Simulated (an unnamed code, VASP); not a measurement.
**SrTa2O2: VASP beside the unnamed code**

```xyz
5
Lattice="-2.7365 2.7365 2.8722 2.7365 -2.7365 2.8722 2.7365 2.7365 -2.8722" Properties=species:S:1:pos:R:3 pbc="T T T"
Sr    0.0000    0.0000    0.0000
Ta    0.0000    2.7365    0.0000
Ta    2.7365    0.0000    0.0000
O     0.0000    0.0000    3.7081
O     0.0000    0.0000    2.0364
```

Alike in both runs: task relaxation of cell and atoms; functional PBE; k mesh 4 × 4 × 4; occupations gaussian, width 0.1 eV; no spin polarisation.

|  | VASP | unnamed code |
| --- | --- | --- |
| version | VASP 6.6.1 | unnamed code |
| potentials or method | VASP PAW PBE potentials, release 64 (Sr_sv, Ta_pv, O), cutoff 600 eV | scalar-relativistic, plane waves, PAW |
| valence electrons in the cell | 44 | 48 |

The unnamed code gave:

* gap on the k mesh at the Fermi level, each at its own relaxed structure (eV): none
* relaxed volume (Å³/atom): 20.98
* relaxed cell length with the largest relative difference (Å): 5.153

**Question.** Estimate VASP's values.

**Answer.** gap on the k mesh at the Fermi level, each at its own relaxed structure (eV): none; relaxed volume (Å³/atom): 20.81; relaxed cell length with the largest relative difference (Å): 5.137.

A gap of «none» marks a metal or a gap that the smearing closes. VASP's potentials hold 44 valence electrons a cell and the unnamed code's 48, so a difference there can come from the potentials and not from the codes.

The k mesh is coarse, so the values compare programs but aren't converged. Neither program's run includes spin-orbit coupling. Noted on VASP's run: the volume moved by over 15 %.

Cost of the runs:

- unnamed code: 35 s of wall time on 1 thread of an Intel Xeon at 2.7 GHz, started by `dft run input.yaml --threads 1 --pin off --max-ram 2560MiB --backend cpu --events-out ev --progress --plain --runs-dir out`.

Each run was timed once on a shared host, so it is rough. The unnamed code's time covers its whole relaxation, of 10 steps. The unnamed code was a development build.
